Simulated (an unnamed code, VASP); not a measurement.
BN in VASP and in the unnamed code

```
CELL_PARAMETERS angstrom
2.48238 0.00000 0.00000
-1.24119 2.14980 0.00000
0.00000 0.00000 5.74372
ATOMIC_POSITIONS crystal
B 0.33333 0.66667 0.25000
B 0.66667 0.33333 0.75000
N 0.33333 0.66667 0.75000
N 0.66667 0.33333 0.25000
```

Alike in both runs: task single point; functional LDA; k mesh 12 × 12 × 4; occupations gaussian, width 0.05 eV; no spin polarisation.

|  | VASP | unnamed code |
| --- | --- | --- |
| version | VASP 6.6.1 | unnamed code |
| potentials or method | VASP PAW LDA potentials, release 64 (B, N), cutoff 520 eV | scalar-relativistic, plane waves, PAW |
| valence electrons in the cell | 16 | 16 |

The unnamed code gave:

| Property | Result |
| --- | --- |
| gap on the k mesh at the Fermi level (eV) | 3.93 |
| least direct gap on the mesh (eV) | 4.17 |
| pressure (GPa) | 4.9 |
| traceless stress, the component that is largest in VASP (GPa) | 2.15 |

Q: What did VASP give for the same quantities?

A: gap on the k mesh at the Fermi level (eV): 3.92; least direct gap on the mesh (eV): 4.16; pressure (GPa): 5.6; traceless stress, the component that is largest in VASP (GPa): 1.25.

LDA's correlation is that of Perdew and Zunger in VASP and of Perdew and Wang (1992) in the unnamed code.

Cost of the runs:

- unnamed code: 1.7 s of wall time on 1 thread of an Intel Xeon 6975P-C (Granite Rapids), started by `dft run input.yaml --threads 1 --pin off --max-ram 2048MiB --backend cpu --events-out ev --progress --plain --runs-dir out`.

Each time is that of a single run on a host shared with other jobs, which can slow it. A run may also have computed things that aren't shown. The unnamed code was a development build. These times show the scale of the cost.
